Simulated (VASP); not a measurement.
Set up this calculation in VASP 6.6.1, as the native input.

- Task: single point
- Functional: PBE
- Potentials or basis: VASP PAW PBE potentials, release 64 (W_sv, C)
- Cutoff: 520 eV
- k mesh: 8 × 8 × 1
- Occupations: gaussian, width 0.1 eV
- Spin: no spin polarisation
- Dipole correction: yes
- Further INCAR settings: ALGO = Normal; EDIFF = 1e-07; NBANDS = 38

The structure of W4C lies in POSCAR:

```
W4C
1.0
    3.1836991688      0.0000000000      0.0000000000
    0.0000000000      3.1836991688      0.0000000000
    0.0000000000      0.0000000000     20.1425775749
W C
4 1
Direct
    0.5000000000      0.5000000000      0.1985843165
    0.0000000000      0.0000000000      0.2776134069
    0.5000000000      0.5000000000      0.3599451800
    0.0000000000      0.0000000000      0.4290700901
    0.2500000000      0.3750000000      0.4832709256
```

One way to write it, as run:

INCAR

```
PREC = Accurate ; ENCUT = 520
EDIFF = 1E-7 ; ISMEAR = 0
SIGMA = 0.1 ; LREAL = F
LASPH = T ; NELM = 60
ALGO = Normal ; ISIF = 2
LWAVE = F ; LCHARG = F
LDIPOL = T ; IDIPOL = 3
DIPOL = 0.5 0.5 0.350 ; GGA = PE
NBANDS = 38
```

KPOINTS

```
Automatic mesh
0
Gamma
  8 8 1
```

Potentials or basis: VASP PAW PBE potentials, release 64 (W_sv, C).

Run with:

```console
$ cat potpaw_PBE.64/W_sv/POTCAR potpaw_PBE.64/C/POTCAR > POTCAR
$ mpirun -np 1 vasp_std > vasp.out
```

Results of the run:

```yaml
Largest_force: 4.615 eV/Å
Band_gap_on_the_k_mesh: zero (bands 30 and 31 overlap by 1.10 eV)
```

Caveat: spin-orbit coupling is left out, which moves the levels of the heavy elements.

It took 3 min on 1 thread of Intel(R) Xeon(R) 6975P-C (Granite Rapids), on a shared host, peak memory 0.39 GiB.
